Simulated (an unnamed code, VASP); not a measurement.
## Two plane-wave programs on TaO

The input POSCAR:

```
TaO
1.0
    3.0661100000      0.0000000000      0.0000000000
   -1.5330600000      2.6553300000      0.0000000000
    0.0000000000      0.0000000000      3.8550200000
Ta O
1 1
Direct
    0.0000000000      0.0000000000      0.5000000000
    0.0000000000      0.0000000000      0.0000000000
```

File INCAR.step1:

```
ALGO = Normal ; EDIFF = 1E-5
ENCUT = 520 ; GGA = PE
ISIF = 2 ; ISMEAR = -1
LASPH = T ; LCHARG = F
LREAL = F ; LWAVE = T
NBANDS = 16 ; NELM = 60
PREC = Accurate ; SIGMA = 0.05
```

File INCAR.step2:

```
AEXX = 0.25 ; ALGO = Normal
EDIFF = 1E-7 ; ENCUT = 520
GGA = PS ; ISIF = 2
ISMEAR = -1 ; ISTART = 1
LASPH = T ; LCHARG = F
LHFCALC = T ; LREAL = F
LWAVE = F ; NBANDS = 16
NELM = 60 ; PREC = Accurate
PRECFOCK = Normal ; SIGMA = 0.05
```

File KPOINTS:

```
k-points
0
Gamma
  5 5 4
```

File input:

```
crystal:
  lattice:
    - [3.06611, 0.0, 0.0]
    - [-1.53306, 2.65533, 0.0]
    - [0.0, 0.0, 3.85502]
  atoms:
    - { symbol: Ta, position: [0.0, 0.0, 0.5] }
    - { symbol: O, position: [0.0, 0.0, 0.0] }
hamiltonian:
  xc: { exchange: pbesol, correlation: pbesol, exx: { coeff: 0.25 } }
  pseudopotentials: { kind: paw }
kpoints:
  mp_grid: { grid: [5, 5, 4] }
scf:
  occupations: { method: fermi_dirac, width: 0.05 }
output:
  forces: true
  stress: true
  eigenvalues: true
```

Alike in both runs: task single point; functional PBEsol-based global hybrid with 25 % exact exchange with a share of 0.25 of exact exchange; k mesh 5 × 5 × 4; occupations fermi-dirac, width 0.05 eV; no spin polarisation.

|  | VASP | unnamed code |
| --- | --- | --- |
| version | VASP 6.6.1 | unnamed code |
| potentials or method | VASP PAW PBE potentials, release 64 (Ta_pv, O) | unnamed-code PAW |
| plane-wave cutoff (eV) | 520 | 420 |
| valence electrons in the cell | 17 | 19 |

|  | VASP | unnamed code | unnamed code less VASP |
| --- | --- | --- | --- |
| gap on the k mesh at the Fermi level (eV) | none | none | - |
| pressure (GPa) | -9.4 | -9.1 | +0.35 |
| traceless stress, the component that is largest in VASP (GPa) | -7.90 | -8.64 | -0.742 |

VASP's potentials were made for PBE, not for PBEsol-based global hybrid with 25 % exact exchange. A gap of «none» marks a metal or a gap that the smearing closes. VASP's potentials hold 17 valence electrons a cell and the unnamed code's 19, so a difference there can come from the potentials and not from the codes.

The k mesh is coarse, so the values compare programs but aren't converged. Spin-orbit coupling is off throughout.

Run times:

- unnamed code: 20 s of wall time on 1 NVIDIA H100 GPU, with 2 threads of an AMD EPYC 7R13 (Zen 3).

Each time is that of a single run on a host shared with other jobs, which can slow it. A time includes anything else that the run computed. The unnamed code was a development build. These times show the scale of the cost.
